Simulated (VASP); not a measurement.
# CdF2 (Fm-3m) in VASP: single point with PBE

Aim: the single point of CdF2 with PBE.

All numbers are computed with VASP 6.6.1; they aren't measurements. Logs are shortened: lines on timing, memory, paths and dates and some standing lists are left out, and cuts for length are marked.

### 1 The cell of the first run

It takes space group Fm-3m (No. 225, cubic). The conventional cell has a = 5.400 Å, b = 5.400 Å, c = 5.400 Å, α = 90.00°, β = 90.00°, γ = 90.00°. Cd (site symmetry m-3m) has 8 F at 2.34 Å within 3.1 Å. Within 3.1 Å of F (site symmetry -43m) lie 4 Cd at 2.34 Å and 6 F at 2.70 Å.

### 2 Single point, PBE

File INCAR:

```
SYSTEM = CdF2
ALGO = Normal
EDIFF = 1E-6
ENCUT = 600
GGA = PE
GGA_COMPAT = .False.
ISIF = 2
ISMEAR = 0
LASPH = .True.
LCHARG = .False.
LREAL = .False.
LWAVE = .False.
NBANDS = 20
NELM = 120
PREC = Accurate
SIGMA = 0.02
```

File KPOINTS:

```
k-points
0
Gamma
  8 8 8
  0 0 0
```

File POSCAR:

```
CdF2
1.0
    0.0000000000      2.7000000000      2.7000000000
    2.7000000000      0.0000000000      2.7000000000
    2.7000000000      2.7000000000      0.0000000000
Cd F
1 2
Direct
    0.0000000000      0.0000000000      0.0000000000
    0.2500000000      0.2500000000      0.2500000000
    0.7500000000      0.7500000000      0.7500000000
```

Potentials or basis: VASP PAW PBE potentials, release 64 (Cd, F).

Launch:

```
$ cat potpaw_PBE.64/Cd/POTCAR potpaw_PBE.64/F/POTCAR > POTCAR
$ mpirun -np 1 vasp_std > vasp.out
```

OUTCAR:

```text
SYSTEM = CdF2
   EDIFF = 1E-6
   ENCUT = 600
   GGA = PE
   ISIF = 2
   ISMEAR = 0
   LASPH = .True.
   LREAL = .False.
   NELM = 120
   PREC = Accurate

 ion  position               nearest neighbor table
   1  0.000  0.000  0.000-   2 2.34   3 2.34   3 2.34   3 2.34   3 2.34   2 2.34   2 2.34   2 2.34

   2  0.250  0.250  0.250-   1 2.34   1 2.34   1 2.34   1 2.34
   3  0.750  0.750  0.750-   1 2.34   1 2.34   1 2.34   1 2.34

  LATTYP: Found a face centered cubic cell.
 ALAT       =     5.4000000000

  Lattice vectors:

 A1 = (   0.0000000000,   2.7000000000,   2.7000000000)
 A2 = (   2.7000000000,   0.0000000000,   2.7000000000)
 A3 = (   2.7000000000,   2.7000000000,   0.0000000000)

Analysis of symmetry for initial positions (statically):
=====================================================================
 Subroutine PRICEL returns:
 Original cell was already a primitive cell.

 Routine SETGRP: Setting up the symmetry group for a
 face centered cubic supercell.

 Subroutine GETGRP returns: Found 48 space group operations
 (whereof 48 operations were pure point group operations)
 out of a pool of 48 trial point group operations.

The static configuration has the point symmetry O_h .

Analysis of symmetry for dynamics (positions and initial velocities):
=====================================================================
 Subroutine PRICEL returns:
 Original cell was already a primitive cell.

 Routine SETGRP: Setting up the symmetry group for a
 face centered cubic supercell.

 Subroutine GETGRP returns: Found 48 space group operations
 (whereof 48 operations were pure point group operations)
 out of a pool of 48 trial point group operations.

The dynamic configuration has the point symmetry O_h .

 Subroutine INISYM returns: Found 48 space group operations
 (whereof 48 operations are pure point group operations),
 and found     1 'primitive' translations

----------------------------------------------------------------------------------------

                                     Primitive cell

  volume of cell :      39.3660

  direct lattice vectors                    reciprocal lattice vectors
     0.000000000  2.700000000  2.700000000    -0.185185185  0.185185185  0.185185185
     2.700000000  0.000000000  2.700000000     0.185185185 -0.185185185  0.185185185
     2.700000000  2.700000000  0.000000000     0.185185185  0.185185185 -0.185185185

  length of vectors
     3.818376618  3.818376618  3.818376618     0.320750150  0.320750150  0.320750150

  position of ions in fractional coordinates (direct lattice)
     0.000000000  0.000000000  0.000000000
     0.250000000  0.250000000  0.250000000
     0.750000000  0.750000000  0.750000000

  ion indices of the primitive-cell ions
   primitive index   ion index
                 1           1
                 2           2
                 3           3

----------------------------------------------------------------------------------------

 KPOINTS: k-points

Automatic generation of k-mesh.
 Grid dimensions read from file:
 generate k-points for:    8    8    8

 Generating k-lattice:

  Cartesian coordinates                     Fractional coordinates (reciprocal lattice)
    -0.023148148  0.023148148  0.023148148     0.125000000  0.000000000  0.000000000
     0.023148148 -0.023148148  0.023148148     0.000000000  0.125000000  0.000000000
     0.023148148  0.023148148 -0.023148148     0.000000000  0.000000000  0.125000000

  Length of vectors
     0.040093769  0.040093769  0.040093769

  Shift w.r.t. Gamma in fractional coordinates (k-lattice)
     0.000000000  0.000000000  0.000000000

 Subroutine IBZKPT returns following result:
 ===========================================

 Found     29 irreducible k-points:

 Following reciprocal coordinates:
            Coordinates               Weight
  0.000000  0.000000  0.000000      1.000000
  0.125000  0.000000  0.000000      8.000000
  0.250000  0.000000  0.000000      8.000000
  0.375000  0.000000  0.000000      8.000000
  0.500000  0.000000  0.000000      4.000000
  0.125000  0.125000  0.000000      6.000000
[... 16 lines left out ...]
  0.500000  0.250000  0.125000     48.000000
 -0.375000  0.250000  0.125000     24.000000
 [... further k-points ...]
   k-points           NKPTS =     29   k-points in BZ     NKDIM =     29   number of bands    NBANDS=     20
   number of dos      NEDOS =    301   number of ions     NIONS =      3
   total plane-waves  NPLWV =  32768
   dimension x,y,z NGX =    32 NGY =   32 NGZ =   32
   dimension x,y,z NGXF=    64 NGYF=   64 NGZF=   64
   ions per type =               1   2
   NGX,Y,Z   is equivalent  to a cutoff of  13.93, 13.93, 13.93 a.u.
   NGXF,Y,Z  is equivalent  to a cutoff of  27.86, 27.86, 27.86 a.u.
 SYSTEM =  CdF2
   PREC   = accura    normal or accurate (medium, high low for compatibility)
   ISTART =      0    job   : 0-new  1-cont  2-samecut
   ICHARG =      2    charge: 1-file 2-atom 10-const
   ISPIN  =      1    spin polarized calculation?
   LNONCOLLINEAR =      F non collinear calculations
   LSORBIT =      F    spin-orbit coupling
   LASPH  =      T    aspherical Exc in radial PAW
   ENCUT  =  600.0 eV  44.10 Ry    6.64 a.u.   7.63  7.63  7.63*2*pi/ulx,y,z
   NELM   =    120;   NELMIN=  2; NELMDL= -5     # of ELM steps
   EDIFF  = 0.1E-05   stopping-criterion for ELM
   LREAL  =      F    real-space projection
   EDIFFG = 0.1E-04   stopping-criterion for IOM
   NSW    =      0    number of steps for IOM
   IBRION =     -1    ionic relax: 0-MD 1-quasi-New 2-CG
   NFREE  =      0    steps in history (QN), initial steepest desc. (CG)
   ISIF   =      2    stress and relaxation
   ISYM   =      2    0-nonsym 1-usesym 2-fastsym
   POTIM  = 0.5000    time-step for ionic-motion
   TEBEG  =    0.0;   TEEND  =   0.0 temperature during run
   PSTRESS=    0.0 pullay stress
   NELECT =      26.0000    total number of electrons
   NUPDOWN=      -1.0000    fix difference up-down
   EMIN   =  10.00;   EMAX   =-10.00  energy-range for DOS
   EFERMI =   0.00;   METHOD = LEGACY
   ISMEAR =     0;   SIGMA  =   0.02  broadening in eV -4-tet -1-fermi 0-gaus
   EFERMI_NEDOS =   21; number of points for ismear=-14 and -15
   IALGO  =     38    algorithm
   IMIX   =      4    mixing-type and parameters
     AMIX     =   0.40;   BMIX     =  1.00
     AMIX_MAG =   1.60;   BMIX_MAG =  1.00
  volume/ion in A,a.u.               =      13.12        88.55
  Fermi-wavevector in a.u.,A,eV,Ry     =   1.425691  2.694166 27.655145  2.032596
  Thomas-Fermi vector in A             =   2.546048
   LORBIT       =      0    0 simple, 1 ext, 2 COOP (PROOUT), +10 PAW based schemes
   GGA     = PE    functional components
   LHFCALC =     F    Hartree Fock is set to
   AEXX    =    0.0000 exact exchange contribution
   IVDW    =     0    specifies the selected vdW correction
   LEPSILON=     F    determine dielectric tensor
   LRPA    =     F    only Hartree local field effects (RPA)
 non-spin polarized calculation
 Gauss-broadening in eV      SIGMA  =   0.02
  energy-cutoff  :      600.00
  volume of cell :       39.37
 maximum number of plane-waves:      1363
 NGX is ok and might be reduce to    32
   NGX = 15   NGY = 15   NGZ = 15

 number of electron      25.9999990 magnetization

 Free energy of the ion-electron system (eV)
  ---------------------------------------------------
  ext. energy  EPLUGINS =         0.00000000
  ---------------------------------------------------
  free energy    TOTEN  =       -10.87291783 eV

  energy without entropy =      -10.87291783  energy(sigma->0) =      -10.87291783

 E-fermi :  -1.2189     XC(G=0): -10.3755

 val. band max:       -1.3646114985   @ k =  -0.2500   0.5000   0.2500
 cond. band min:       1.6814271891   @ k =   0.0000   0.0000   0.0000
 fundamental gap:      3.0460386876
 Fermi energy:        -1.2189383201

 k-point     1 :       0.0000    0.0000    0.0000
  band No.  band energies     occupation
      1     -22.1328      2.00000
      2     -21.0460      2.00000
      3      -6.9589      2.00000
      4      -6.9589      2.00000
      5      -6.9589      2.00000
      6      -5.7799      2.00000
[... 12 lines left out ...]
     19      18.4880      0.00000
     20      18.4880      0.00000

 k-point     2 :       0.1250    0.0000    0.0000
  band No.  band energies     occupation
      1     -22.0840      2.00000
      2     -21.0895      2.00000
      3      -6.9008      2.00000
      4      -6.9008      2.00000
      5      -6.7958      2.00000
      6      -5.7971      2.00000
[... 12 lines left out ...]
     19      18.0857      0.00000
     20      18.0857      0.00000

 k-point     3 :       0.2500    0.0000    0.0000
  band No.  band energies     occupation
      1     -21.9514      2.00000
      2     -21.2074      2.00000
      3      -6.7676      2.00000
      4      -6.7676      2.00000
      5      -6.3590      2.00000
      6      -5.8109      2.00000
[... 12 lines left out ...]
     19      17.4183      0.00000
     20      18.1474      0.00000

 k-point     4 :       0.3750    0.0000    0.0000
  band No.  band energies     occupation
      1     -21.7691      2.00000
      2     -21.3720      2.00000
      3      -6.6587      2.00000
      4      -6.6587      2.00000
      5      -5.8148      2.00000
      6      -5.7604      2.00000
[... 12 lines left out ...]
     19      16.9437      0.00000
     20      17.6828      0.00000

 k-point     5 :       0.5000    0.0000    0.0000
  band No.  band energies     occupation
      1     -21.6027      2.00000
      2     -21.5302      2.00000
      3      -6.6259      2.00000
      4      -6.6259      2.00000
      5      -5.7103      2.00000
      6      -5.7103      2.00000
[... 12 lines left out ...]
     19      16.7757      0.00000
     20      17.3382      0.00000
[... 353 lines left out ...]
      6      -5.6666      2.00000
[... 12 lines left out ...]
     19      18.0242      0.00000
     20      20.0446      0.00000

 k-point    22 :       0.3750    0.2500    0.1250
  band No.  band energies     occupation
      1     -21.8589      2.00000
      2     -21.2813      2.00000
      3      -6.6290      2.00000
      4      -6.5907      2.00000
      5      -6.0990      2.00000
      6      -6.0373      2.00000
[... 12 lines left out ...]
     19      18.0614      0.00000
     20      20.4075      0.00000

 k-point    23 :       0.5000    0.2500    0.1250
  band No.  band energies     occupation
      1     -21.7121      2.00000
      2     -21.4083      2.00000
      3      -6.5392      2.00000
      4      -6.4431      2.00000
      5      -6.0026      2.00000
      6      -5.7721      2.00000
[... 12 lines left out ...]
     19      17.5154      0.00000
     20      20.4596      0.00000

 k-point    24 :      -0.3750    0.2500    0.1250
  band No.  band energies     occupation
      1     -21.5740      2.00000
      2     -21.5376      2.00000
      3      -6.5100      2.00000
      4      -6.4053      2.00000
      5      -5.8315      2.00000
      6      -5.8111      2.00000
[... 12 lines left out ...]
     19      17.3033      0.00000
     20      20.8778      0.00000

 [... further k-points ...]

------------------------ aborting loop because EDIFF is reached ----------------------------------------

  FORCE on cell =-STRESS in cart. coord.  units (eV):
  Direction    XX          YY          ZZ          XY          YZ          ZX
  --------------------------------------------------------------------------------------
  -------------------------------------------------------------------------------------
  Total        1.2810150      1.2810150      1.2810150      0.0000000      0.0000000     -0.0000000
  in kB       52.1366977     52.1366977     52.1366977      0.0000000      0.0000000     -0.0000000
  external PRESSURE =      52.1366977 kB  Pullay stress =       0.0000000 kB

 VOLUME and BASIS-vectors are now :
 -----------------------------------------------------------------------------
  energy-cutoff  :      600.00
  volume of cell :       39.37
      direct lattice vectors                 reciprocal lattice vectors
     0.000000000  2.700000000  2.700000000    -0.185185185  0.185185185  0.185185185
     2.700000000  0.000000000  2.700000000     0.185185185 -0.185185185  0.185185185
     2.700000000  2.700000000  0.000000000     0.185185185  0.185185185 -0.185185185

 POSITION                                       TOTAL-FORCE (eV/Angst)
 -----------------------------------------------------------------------------------
      0.00000      0.00000      0.00000        -0.000000     -0.000000      0.000000
      1.35000      1.35000      1.35000        -0.000000     -0.000000      0.000000
      4.05000      4.05000      4.05000         0.000000      0.000000     -0.000000
 -----------------------------------------------------------------------------------
    total drift:                                0.000000     -0.000000      0.000000

  FREE ENERGIE OF THE ION-ELECTRON SYSTEM (eV)
  ---------------------------------------------------
  free  energy   TOTEN  =       -10.8729178337 eV

  energy  without entropy=      -10.8729178337  energy(sigma->0) =      -10.87291783
```

It took 30 s on 1 thread of Intel Xeon 8481C, shared host; peak memory 0.18 GiB.

What came out:

```yaml
Free_energy: -10.8729 eV
Pressure: 5.2 GPa
Band_gap_on_the_k_mesh: 3.05 eV (least direct gap 3.55 eV)
```

Caveat: the cell stands under pressure.
